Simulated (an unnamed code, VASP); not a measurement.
# Rb: VASP beside the unnamed code

The input INCAR:

```
SYSTEM = Rb
PREC = Accurate
ENCUT = 520
EDIFF = 1E-6
ISMEAR = -1
SIGMA = 0.1
LREAL = .FALSE.
LASPH = .TRUE.
NELM = 80
ALGO = Normal
ISIF = 2
LWAVE = .FALSE.
LCHARG = .TRUE.
GGA = B5
ALDAX = 1.0
AGGAX = 1.0
AGGAC = 1.0
ALDAC = 0.0
LELF = .TRUE.
LVHAR = .TRUE.
NBANDS = 26
```

KPOINTS

```
regular mesh
0
G
  8 8 3
  0 0 0
```

The input POSCAR:

```
Rb
1.0
    4.9022950158      0.0000000000      0.0000000000
   -2.4511475079      4.2455120206      0.0000000000
    0.0000000000      0.0000000000     16.1757182729
Rb
4
Direct
    1.0000000000      1.0000000000      0.0000000000
    1.0000000000      0.0000000000      0.5000000000
    0.3333333333      0.6666666667      0.2500000000
    0.6666666667      0.3333333333      0.7500000000
```

Input for the unnamed code:

```yaml
crystal:
  lattice:
    - [4.9022950158, 0.0, 0.0]
    - [-2.4511475079, 4.2455120206, 0.0]
    - [0.0, 0.0, 16.1757182729]
  atoms:
    - { symbol: Rb, position: [1.0, 1.0, 0.0] }
    - { symbol: Rb, position: [1.0, 0.0, 0.5] }
    - { symbol: Rb, position: [0.3333333333, 0.6666666667, 0.25] }
    - { symbol: Rb, position: [0.6666666667, 0.3333333333, 0.75] }
hamiltonian:
  xc: blyp
  pseudopotentials:
    kind: paw
    paw:
      Rb: "pseudopotentials/Rb.paw"
basis:
  ecutwfc: 420
  fft_grid_basis: typed
kpoints:
  mp_grid: { grid: [8, 8, 3], shift: [0, 0, 0] }
magnetization:
  spin_polarized: false
scf:
  occupations: { method: fermi_dirac, width: 0.1 }
  lower_state_search: "off"
output:
  stress: true
  write_density: true
  write_potential: true
  elf: true
  volumetric_format: npy
```

Alike in both runs: task single point; functional BLYP; k mesh 8 × 8 × 3; occupations fermi-dirac, width 0.1 eV; no spin polarisation.

|  | VASP | unnamed code |
| --- | --- | --- |
| version | VASP 6.6.1 | unnamed code |
| potentials or method | VASP PAW PBE potentials, release 64 (Rb_sv) | plane waves (420 eV) with PAW, scalar-relativistic |
| plane-wave cutoff (eV) | 520 | 420 |
| valence electrons in the cell | 36 | 36 |

|  | VASP | unnamed code | unnamed code less VASP |
| --- | --- | --- | --- |
| pressure (GPa) | 0.4 | 0.4 | -0.01 |
| traceless stress, the component that is largest in VASP (GPa) | -0.06 | -0.06 | 0.000 |

VASP's potentials were made for PBE, not for BLYP.
